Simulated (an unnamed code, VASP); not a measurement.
## Two plane-wave programs on HfO2

```
Hf O
1.0
     3.84256    0.00000    0.00000
     0.00000    3.46351    0.00000
    -1.33087    0.00000    5.26054
Hf O
2 4
Direct
  0.16780 0.25000 0.76917
  0.83220 0.75000 0.23083
  0.76420 0.25000 0.41997
  0.73458 0.25000 0.93494
  0.23580 0.75000 0.58003
  0.26542 0.75000 0.06506
```

Alike in both runs: task relaxation of cell and atoms; functional PBE; dispersion D3(BJ); k mesh 6 × 8 × 4; no spin polarisation.

|  | VASP | unnamed code |
| --- | --- | --- |
| version | VASP 6.6.1 | unnamed code |
| potentials or method | VASP PAW PBE potentials, release 64 (Hf_pv, O) | scalar-relativistic, plane waves, PAW |
| plane-wave cutoff (eV) | 600 | 420 |
| occupations | gaussian, width 0.01 eV | fixed |
| valence electrons in the cell | 44 | 76 |

```tsv
	VASP	unnamed code	unnamed code less VASP
gap on the k mesh at the Fermi level, each at its own relaxed structure (eV)	4.91	4.90	-0.015
relaxed volume (Å³/atom)	11.49	11.67	+0.174
relaxed length of the cell vector where the two differ most in proportion (Å)	5.395	5.426	+0.0308
```

VASP's potentials hold 44 valence electrons a cell and the unnamed code's 76, so a difference there can come from the potentials and not from the codes.

Spin-orbit coupling is off throughout.

How long it took:

|  | VASP | unnamed code |
| --- | --- | --- |
| wall time | not given | 75 s |
| run on | 1 core | 1 thread |
| processor | virtual AMD Turin | Arm Neoverse V2 |
| launch command | `mpirun -np 1 vasp_std > vasp.out` | `dft run input.yaml --threads 1 --pin off --max-ram 2560MiB --backend cpu --events-out ev --progress --plain --runs-dir out` |

Each run was timed once on a shared host, so it is rough. The unnamed code's time covers its whole relaxation, of 6 steps. The unnamed code was a development build.
